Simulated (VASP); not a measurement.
The system is Te4W.

```
Te W
1.0
     5.57516    0.00000    0.00000
     0.00000    5.57516    0.00000
     0.00000    0.00000    5.57516
Te W
4 1
Direct
  0.00000 0.50000 0.50000
  0.50000 0.00000 0.50000
  0.50000 0.50000 0.00000
  0.00000 0.00000 0.00000
  0.50000 0.50000 0.50000
```

The cell was generated, and may not be a known phase.

* Program: VASP 6.6.1
* Task: relaxation of cell and atoms
* Functional: PBE
* Potentials or basis: VASP PAW PBE potentials, release 64 (Te, W_sv)
* Cutoff: 500 eV
* k mesh: 3 × 3 × 3
* Occupations: gaussian, width 0.2 eV
* Spin: no spin polarisation

At the start: pressure -7.0 GPa; volume 34.66 Å³/atom.

Question: Where does the relaxation end?

Answer: Over 3 steps the energy falls by 120.2 meV/atom and the volume is 29.92 Å³/atom (-13.7 %); space group Pm-3m (No. 221, to 0.1 Å) before and after.

The path:
```tsv
step	energy change (eV)	largest force (eV/Å)	pressure (GPa)	volume (Å³)
1	0.0000	0.0000	-6.99	173.29
2	-0.3865	0.0000	6.52	138.09
3	-0.6011	0.0000	-0.06	149.61
```

Final structure:
```
CELL_PARAMETERS angstrom
5.30869 0.00000 0.00000
0.00000 5.30869 0.00000
0.00000 0.00000 5.30869
ATOMIC_POSITIONS crystal
Te 0.00000 0.50000 0.50000
Te 0.50000 0.00000 0.50000
Te 0.50000 0.50000 0.00000
Te 0.00000 0.00000 0.00000
W 0.50000 0.50000 0.50000
```

Caveat: the k points lie up to 0.39 Å⁻¹ apart in the final cell, too coarse for converged energies and pressures of a metal.

Run time: the PBE cell relaxation behind this (5 atoms in its input) took 80 s on one MPI rank of Intel Xeon (Emerald Rapids). The command was `mpirun -np 1 vasp_std > vasp.out`. The host was shared with other jobs.
